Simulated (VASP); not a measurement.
SiNi3:

```
Si Ni
1.0
     7.08400    0.00000    0.00000
     0.00000    3.54200    0.00000
     0.00000    0.00000    3.54200
Si Ni
2 6
Direct
  0.00000 0.00000 0.00000
  0.50000 0.00000 0.00000
  0.00000 0.50000 0.50000
  0.25000 0.00000 0.50000
  0.25000 0.50000 0.00000
  0.50000 0.50000 0.50000
  0.75000 0.00000 0.50000
  0.75000 0.50000 0.00000
```

Base run:

```yaml
Program: VASP 6.6.1
Functional: r2SCAN
Potentials_or_basis: VASP PAW PBE potentials, release 64 (Si, Ni)
Cutoff: 660 eV
k_mesh: 4 × 8 × 8
Occupations: fermi-dirac, width 0.05 eV
Spin: no spin polarisation
```

Its results: band gap on the k mesh zero (bands 34 and 35 overlap by 0.25 eV); pressure -13.3 GPa.

The run is repeated on the same cell with these changes: functional from r2SCAN to PBE; cutoff from 660 eV to 600 eV. What comes out?

Band gap on the k mesh zero (bands 34 and 35 overlap by 0.23 eV); pressure -6.0 GPa.

Caveats: the cell stands under tension; the PAW data sets were made with another functional, which shifts forces and pressure a little (at least some runs).

Wall time of the runs with 8 atoms in the input: PBE single point, 5.8 min; r2SCAN single point, 15 min. They ran on one MPI rank of virtual AMD Turin. Launch command: `mpirun -np 1 vasp_std > vasp.out`. This isn't a like-for-like benchmark. The hosts were shared, so the times are rough.
